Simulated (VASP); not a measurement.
Write the native input for VASP 6.6.1 that does the following.

```yaml
Task: single point
Functional: PBEsol
Potentials_or_basis: VASP PAW PBE potentials, release 64 (Mg, S)
Cutoff: 600 eV
k_mesh: 3 × 3 × 2
Occupations: gaussian, width 0.01 eV
Spin: no spin polarisation
Dipole_correction: no
Further_INCAR_settings: ALGO = Normal; EDIFF = 1e-06; NBANDS = 16
```

The structure of MgS lies in POSCAR:

```
MgS
1.0
    4.0346220000      0.0000000000      0.0000000000
   -2.0173110000      3.4940851467      0.0000000000
    0.0000000000      0.0000000000      6.4322940000
Mg S
2 2
Direct
    0.6666666667      0.3333333333      0.4957550000
    0.3333333333      0.6666666667      0.9957550000
    0.3333333333      0.6666666667      0.3792440000
    0.6666666667      0.3333333333      0.8792440000
```

These files were run (other wordings do the same):

INCAR

```
  PREC = Accurate
  ENCUT = 600
  EDIFF = 1E-6
  ISMEAR = 0
  SIGMA = 0.01
  LREAL = False
  LASPH = True
  NELM = 120
  ALGO = Normal
  ISIF = 2
  LWAVE = False
  LCHARG = True
  GGA = PS
  LELF = True
  LVHAR = True
  NBANDS = 16
  GGA_COMPAT = False
```

KPOINTS

```
Automatic mesh
0
Gamma
  3 3 2
```

Potentials or basis: VASP PAW PBE potentials, release 64 (Mg, S).

Launch:

```console
$ cat potpaw_PBE.64/Mg/POTCAR potpaw_PBE.64/S/POTCAR > POTCAR
$ mpirun -np 1 vasp_std > vasp.out
```

Results of the run:

```json
{"Pressure": "-0.2 GPa", "Largest force": "0.035 eV/Å", "Band gap on the k mesh": "3.26 eV"}
```

Caveat: the k points lie up to 0.60 Å⁻¹ apart; the PAW data sets were made with another functional, which shifts forces and pressure a little.

It took 16 s on 1 thread of Intel(R) Xeon(R) Processor (Emerald Rapids), on a shared host, peak memory 0.22 GiB.
